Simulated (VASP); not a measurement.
# Be2Si (Fm-3m) in VASP: notebook

The runs below take Be2Si through single point, with PBEsol, PBE, LDA.

Program: VASP 6.6.1. These are calculated values, not measurements. Logs are shortened: lines on timing, memory, paths and dates and some standing lists are left out, and cuts for length are marked.

**1. The cell of the first run**

It takes space group Fm-3m (No. 225, cubic). Conventional cell: a = 5.280 Å, b = 5.280 Å, c = 5.280 Å, α = 90.00°, β = 90.00°, γ = 90.00°. Within 3.0 Å of Be (site symmetry -43m) lie 4 Si at 2.29 Å and 6 Be at 2.64 Å. Within 3.0 Å of Si (site symmetry m-3m) lie 8 Be at 2.29 Å.

**2. Single point, PBEsol**

Contents of INCAR:

```
  PREC = Accurate
  ENCUT = 600
  EDIFF = 1E-6
  ISMEAR = 1
  SIGMA = 0.24
  LREAL = False
  LASPH = True
  NELM = 120
  ALGO = Normal
  ISIF = 2
  LWAVE = False
  LCHARG = True
  GGA = PS
  LELF = True
  LVHAR = True
  NELECT = 7.75
  ISYM = 0
  NBANDS = 11
  GGA_COMPAT = False
```

Contents of KPOINTS:

```
Automatic mesh
0
Gamma
  8 7 3
```

Contents of POSCAR:

```
Be2Si
1.0
    0.0000000000      2.6400000000      2.6400000000
    2.6400000000      0.0000000000      2.6400000000
    2.6400000000      2.6400000000      0.0000000000
Be Si
2 1
Direct
    0.7500000000      0.7500000000      0.7500000000
    0.2500000000      0.2500000000      0.2500000000
    0.0000000000      0.0000000000      0.0000000000
```

Potentials or basis: VASP PAW PBE potentials, release 64 (Be, Si).

Run with:

```
> cat potpaw_PBE.64/Be/POTCAR potpaw_PBE.64/Si/POTCAR > POTCAR
> mpirun -np 1 vasp_std > vasp.out
```

OUTCAR:

```text
PREC = Accurate
   ENCUT = 600
   EDIFF = 1E-6
   ISMEAR = 1
   LREAL = False
   LASPH = True
   NELM = 120
   ISIF = 2
   GGA = PS
   NELECT = 7.75
   ISYM = 0

 ion  position               nearest neighbor table
   1  0.750  0.750  0.750-   3 2.29   3 2.29   3 2.29   3 2.29
   2  0.250  0.250  0.250-   3 2.29   3 2.29   3 2.29   3 2.29
   3  0.000  0.000  0.000-   1 2.29   1 2.29   1 2.29   2 2.29   2 2.29   2 2.29   2 2.29   1 2.29

IMPORTANT INFORMATION: All symmetrisations will be switched off!
NOSYMM: (Re-)initialisation of all symmetry stuff for point group C_1.

----------------------------------------------------------------------------------------

                                     Primitive cell

  volume of cell :      36.7995

  direct lattice vectors                    reciprocal lattice vectors
     0.000000000  2.640000000  2.640000000    -0.189393939  0.189393939  0.189393939
     2.640000000  0.000000000  2.640000000     0.189393939 -0.189393939  0.189393939
     2.640000000  2.640000000  0.000000000     0.189393939  0.189393939 -0.189393939

  length of vectors
     3.733523805  3.733523805  3.733523805     0.328039926  0.328039926  0.328039926

  position of ions in fractional coordinates (direct lattice)
     0.750000000  0.750000000  0.750000000
     0.250000000  0.250000000  0.250000000
     0.000000000  0.000000000  0.000000000

  ion indices of the primitive-cell ions
   primitive index   ion index
                 1           1
                 2           2
                 3           3

----------------------------------------------------------------------------------------

 KPOINTS: Automatic mesh

Automatic generation of k-mesh.
 Grid dimensions read from file:
 generate k-points for:    8    7    3

 Generating k-lattice:

  Cartesian coordinates                     Fractional coordinates (reciprocal lattice)
    -0.023674242  0.023674242  0.023674242     0.125000000  0.000000000  0.000000000
     0.027056277 -0.027056277  0.027056277     0.000000000  0.142857143  0.000000000
     0.063131313  0.063131313 -0.063131313     0.000000000  0.000000000  0.333333333

  Length of vectors
     0.041004991  0.046862847  0.109346642

  Shift w.r.t. Gamma in fractional coordinates (k-lattice)
     0.000000000  0.000000000  0.000000000

 -----------------------------------------------------------------------------
|                                                                             |
|           W    W    AA    RRRRR   N    N  II  N    N   GGGG   !!!           |
|           W    W   A  A   R    R  NN   N  II  NN   N  G    G  !!!           |
|           W    W  A    A  R    R  N N  N  II  N N  N  G       !!!           |
|           W WW W  AAAAAA  RRRRR   N  N N  II  N  N N  G  GGG   !            |
|           WW  WW  A    A  R   R   N   NN  II  N   NN  G    G                |
|           W    W  A    A  R    R  N    N  II  N    N   GGGG   !!!           |
|                                                                             |
|     Your reciprocal lattice and k-lattice belong to different lattice       |
|     classes:                                                                |
|                                                                             |
|        The reciprocal lattice is body-centered cubic,                       |
|        whereas your k-lattice is triclinic.                                 |
|                                                                             |
|     Results are often still useful ...                                      |
|                                                                             |
 -----------------------------------------------------------------------------

 WARNING: IBZKPT: internal override: KBLOWUP is changed to .FALSE.
      ... skipping the blow-up phase ...

 Subroutine IBZKPT returns following result:
 ===========================================

 Found     85 irreducible k-points:

 Following reciprocal coordinates:
            Coordinates               Weight
  0.000000  0.000000  0.000000      1.000000
  0.125000  0.000000  0.000000      2.000000
  0.250000  0.000000  0.000000      2.000000
  0.375000  0.000000  0.000000      2.000000
  0.500000  0.000000  0.000000      1.000000
  0.000000  0.142857  0.000000      2.000000
[... 16 lines left out ...]
  0.125000  0.428571  0.000000      2.000000
  0.250000  0.428571  0.000000      2.000000
 [... further k-points ...]
   k-points           NKPTS =     85   k-points in BZ     NKDIM =     85   number of bands    NBANDS=     11
   number of dos      NEDOS =    301   number of ions     NIONS =      3
   total plane-waves  NPLWV =  27000
   dimension x,y,z NGX =    30 NGY =   30 NGZ =   30
   dimension x,y,z NGXF=    60 NGYF=   60 NGZF=   60
   ions per type =               2   1
   NGX,Y,Z   is equivalent  to a cutoff of  13.36, 13.36, 13.36 a.u.
   NGXF,Y,Z  is equivalent  to a cutoff of  26.72, 26.72, 26.72 a.u.
 SYSTEM =  unknown system
   PREC   = accura    normal or accurate (medium, high low for compatibility)
   ISTART =      0    job   : 0-new  1-cont  2-samecut
   ICHARG =      2    charge: 1-file 2-atom 10-const
   ISPIN  =      1    spin polarized calculation?
   LNONCOLLINEAR =      F non collinear calculations
   LSORBIT =      F    spin-orbit coupling
   LASPH  =      T    aspherical Exc in radial PAW
   ENCUT  =  600.0 eV  44.10 Ry    6.64 a.u.   7.46  7.46  7.46*2*pi/ulx,y,z
   NELM   =    120;   NELMIN=  2; NELMDL= -5     # of ELM steps
   EDIFF  = 0.1E-05   stopping-criterion for ELM
   LREAL  =      F    real-space projection
   EDIFFG = 0.1E-04   stopping-criterion for IOM
   NSW    =      0    number of steps for IOM
   IBRION =     -1    ionic relax: 0-MD 1-quasi-New 2-CG
   NFREE  =      0    steps in history (QN), initial steepest desc. (CG)
   ISIF   =      2    stress and relaxation
   ISYM   =      0    0-nonsym 1-usesym 2-fastsym
   POTIM  = 0.5000    time-step for ionic-motion
   TEBEG  =    0.0;   TEEND  =   0.0 temperature during run
   PSTRESS=    0.0 pullay stress
   NELECT =       7.7500    total number of electrons
   NUPDOWN=      -1.0000    fix difference up-down
   EMIN   =  10.00;   EMAX   =-10.00  energy-range for DOS
   EFERMI =   0.00;   METHOD = LEGACY
   ISMEAR =     1;   SIGMA  =   0.24  broadening in eV -4-tet -1-fermi 0-gaus
   EFERMI_NEDOS =   21; number of points for ismear=-14 and -15
   IALGO  =     38    algorithm
   IMIX   =      4    mixing-type and parameters
     AMIX     =   0.40;   BMIX     =  1.00
     AMIX_MAG =   1.60;   BMIX_MAG =  1.00
  volume/ion in A,a.u.               =      12.27        82.78
  Fermi-wavevector in a.u.,A,eV,Ry     =   0.974006  1.840604 12.907670  0.948687
  Thomas-Fermi vector in A             =   2.104431
   LORBIT       =      0    0 simple, 1 ext, 2 COOP (PROOUT), +10 PAW based schemes
   GGA     = PS    functional components
   LHFCALC =     F    Hartree Fock is set to
   AEXX    =    0.0000 exact exchange contribution
   IVDW    =     0    specifies the selected vdW correction
   LEPSILON=     F    determine dielectric tensor
   LRPA    =     F    only Hartree local field effects (RPA)
 non-spin polarized calculation
 Methfessel and Paxton  Order N= 1 SIGMA  =   0.24
  energy-cutoff  :      600.00
  volume of cell :       36.80
 maximum number of plane-waves:      1243
 NGX is ok and might be reduce to    30

 number of electron       7.7500000 magnetization

 Free energy of the ion-electron system (eV)
  ---------------------------------------------------
  ext. energy  EPLUGINS =         0.00000000
  ---------------------------------------------------
  free energy    TOTEN  =       -14.52339197 eV

  energy without entropy =      -14.52439772  energy(sigma->0) =      -14.52372722

 E-fermi :   5.8194     XC(G=0):  -9.9303

 val. band max:        5.7801520467   @ k =   0.2500   0.0000   0.0000
 cond. band min:       5.8318590000   @ k =  -0.2500   0.1429   0.0000
 fundamental gap:      0.0517069532
 Fermi energy:         5.8193663103

 k-point     1 :       0.0000    0.0000    0.0000
  band No.  band energies     occupation
      1      -5.3285      2.00000
      2       7.1220     -0.00000
      3       7.1368     -0.00000
      4       7.1385     -0.00000
      5       7.4975     -0.00000
      6       7.5152     -0.00000
      7       7.5195     -0.00000
      8      12.7297      0.00000
      9      14.1442      0.00000
     10      14.1673      0.00000
     11      14.1806      0.00000

 k-point     2 :       0.1250    0.0000    0.0000
  band No.  band energies     occupation
      1      -5.1261      2.00000
      2       4.9706      2.00001
      3       6.3887     -0.00402
      4       6.3959     -0.00354
      5       8.3037     -0.00000
      6       8.3061     -0.00000
      7       8.7875     -0.00000
      8      12.9684      0.00000
      9      12.9747      0.00000
     10      13.0722      0.00000
     11      14.2915      0.00000

 k-point     3 :       0.2500    0.0000    0.0000
  band No.  band energies     occupation
      1      -4.5311      2.00000
      2       2.5501      2.00000
      3       5.7681      1.35253
      4       5.7802      1.27250
      5       8.5933     -0.00000
      6       8.6044     -0.00000
      7       9.2069     -0.00000
      8      13.0053      0.00000
      9      13.0076      0.00000
     10      13.1798      0.00000
     11      15.0083      0.00000
[... 267 lines left out ...]
 k-point    23 :       0.1250    0.4286    0.0000
  band No.  band energies     occupation
      1      -3.3549      2.00000
      2       0.4610      2.00000
      3       4.5113      2.00000
      4       4.6067      2.00000
      5       7.7169     -0.00000
      6       9.4553     -0.00000
      7      10.2684     -0.00000
      8      12.3512      0.00000
      9      14.1353      0.00000
     10      16.6399      0.00000
     11      17.3290      0.00000

 k-point    24 :       0.2500    0.4286    0.0000
  band No.  band energies     occupation
      1      -3.1841      2.00000
      2       1.4067      2.00000
      3       3.0956      2.00000
      4       3.5929      2.00000
      5       7.1697     -0.00000
      6       9.4606     -0.00000
      7      11.6063      0.00000
      8      12.2227      0.00000
      9      15.7838      0.00000
     10      17.8349      0.00000
     11      18.0620      0.00000

 [... further k-points ...]

------------------------ aborting loop because EDIFF is reached ----------------------------------------

  FORCE on cell =-STRESS in cart. coord.  units (eV):
  Direction    XX          YY          ZZ          XY          YZ          ZX
  --------------------------------------------------------------------------------------
  -------------------------------------------------------------------------------------
  Total       -2.6065842     -2.4932600     -2.2787793      0.1206740      0.0581637      0.0020674
  in kB     -113.4855500   -108.5516346    -99.2135692      5.2539096      2.5323323      0.0900110
  external PRESSURE =    -107.0835846 kB  Pullay stress =       0.0000000 kB

 VOLUME and BASIS-vectors are now :
 -----------------------------------------------------------------------------
  energy-cutoff  :      600.00
  volume of cell :       36.80
      direct lattice vectors                 reciprocal lattice vectors
     0.000000000  2.640000000  2.640000000    -0.189393939  0.189393939  0.189393939
     2.640000000  0.000000000  2.640000000     0.189393939 -0.189393939  0.189393939
     2.640000000  2.640000000  0.000000000     0.189393939  0.189393939 -0.189393939

 POSITION                                       TOTAL-FORCE (eV/Angst)
 -----------------------------------------------------------------------------------
      3.96000      3.96000      3.96000        -0.022461      0.007659     -0.043613
      1.32000      1.32000      1.32000         0.022460     -0.007658      0.043614
      0.00000      0.00000      0.00000         0.000001     -0.000001     -0.000001
 -----------------------------------------------------------------------------------
    total drift:                                0.000000      0.000000     -0.000000

  FREE ENERGIE OF THE ION-ELECTRON SYSTEM (eV)
  ---------------------------------------------------
  free  energy   TOTEN  =       -14.5233919709 eV

  energy  without entropy=      -14.5243977219  energy(sigma->0) =      -14.52372722
```

Run time: 44 s. Hardware: 1 thread of Intel Xeon (Emerald Rapids), shared host; peak memory 0.18 GiB.

Results:

```
Free energy : -14.5234 eV
```

Caveat: the k points lie up to 0.57 Å⁻¹ apart; the cell carries a net charge on a neutralising background, which shifts energy and pressure; the cell is charged against a uniform background, so pressure and absolute levels hang on convention; the PAW data sets were made with another functional, which shifts forces and pressure a little.

[end of part 1 of 2]
